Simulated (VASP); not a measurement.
Here is a VASP 6.6.1 calculation.

Contents of INCAR:

```
  PREC = Accurate
  ENCUT = 520
  EDIFF = 1E-7
  ISMEAR = 0
  SIGMA = 0.15
  LREAL = F
  LASPH = T
  NELM = 60
  ALGO = Normal
  ISIF = 2
  LWAVE = F
  LCHARG = F
  GGA = PE
  NBANDS = 21
```

Contents of KPOINTS:

```
regular mesh
0
Gamma
  18 18 18
```

POSCAR

```
Ge
1.0
    0.0000000000      2.9669508140      2.8805347709
    2.9669508140      0.0000000000      2.8805347709
    2.9669508140      2.9669508140      0.0000000000
Ge
2
Direct
    0.5000000000      0.5000000000      0.5000000000
    0.7500000000      0.7500000000      0.7500000000
```

Potentials or basis: VASP PAW PBE potentials, release 64 (Ge_d).

Command:

```console
$ cat potpaw_PBE.64/Ge_d/POTCAR > POTCAR
$ mpirun -np 1 vasp_std > vasp.out
```

**Question.** What does it give for the band gap on the k mesh?

**Answer.** Zero (bands 14 and 15 overlap by 0.13 eV).

**Question.** What does it give for the pressure?

**Answer.** -3.0 GPa.

Stress tensor (GPa, compression positive):
```
-3.61  0.00  0.00
 0.00 -3.61  0.00
 0.00  0.00 -1.86
```

Caveat: the cell differs from its parent crystal (strain +0.030 along x and y, +0.000 along z); the cell stands under tension; semilocal functionals underestimate gaps, and a narrow one can read as zero.

Timing: the PBE single point behind this (2 atoms in its input) took 2.6 min on one MPI rank of Intel Xeon 6975P-C (Granite Rapids). The host was shared with other jobs, which can slow a run.
